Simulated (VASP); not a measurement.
Wanted: the native input for a VASP 6.6.1 run.

```yaml
Task: single point
Functional: PBEsol
Dispersion: D3(BJ)
Potentials_or_basis: VASP PAW PBE potentials, release 64 (Se, W_sv, Te)
Cutoff: 400 eV
k_mesh: 12 × 12 × 1
Occupations: gaussian, width 0.04 eV
Spin: no spin polarisation
Dipole_correction: yes
Further_INCAR_settings: ALGO = Normal; EDIFF = 1e-06; NBANDS = 35; NELMDL = -8
```

The structure of TeW2Se3 (an interface model) lies in POSCAR:

```
TeW2Se3
1.0
    3.2924392229      0.0000000000      0.0000000000
   -1.6462196114      2.8513360074      0.0000000000
    0.0000000000      0.0000000000     25.0400000000
Se W Te
3 2 1
Direct
    0.6666666667      0.3333333333      0.3044748578
    0.6666666667      0.3333333333      0.4370604805
    0.3333333333      0.6666666667      0.6969713797
    0.3333333333      0.6666666667      0.3707239582
    0.6666666667      0.3333333333      0.6311691229
    0.3333333333      0.6666666667      0.5552072296
```

One way to write it, as run:

INCAR

```
PREC = Accurate
ENCUT = 400
EDIFF = 1E-6
ISMEAR = 0
SIGMA = 0.04
LREAL = False
LASPH = True
NELM = 120
ALGO = Normal
ISIF = 2
LWAVE = False
LCHARG = True
LDIPOL = True
IDIPOL = 3
DIPOL = 0.5 0.5 0.499
GGA = PS
IVDW = 12
LELF = True
LVHAR = True
LVACPOTAV = True
NBANDS = 35
GGA_COMPAT = False
NELMDL = -8
```

KPOINTS

```
regular mesh
0
Gamma
  12 12 1
```

Potentials or basis: VASP PAW PBE potentials, release 64 (Se, W_sv, Te).

Run with:

```bash
$ cat potpaw_PBE.64/Se/POTCAR potpaw_PBE.64/W_sv/POTCAR potpaw_PBE.64/Te/POTCAR > POTCAR
$ mpirun -np 1 vasp_std > vasp.out
```

Results of the run:

```
Largest force              : 0.061 eV/Å
Band gap on the k mesh     : 1.13 eV (least direct gap 1.14 eV)
Dispersion energy per atom : -0.405 eV
```

Caveat: the PAW data sets were made with another functional, which shifts forces and pressure a little; spin-orbit coupling is left out, which moves the levels of the heavy elements.

Run time: 4.2 min on 1 thread of Intel Xeon 8481C (shared host), peak memory 0.36 GiB.
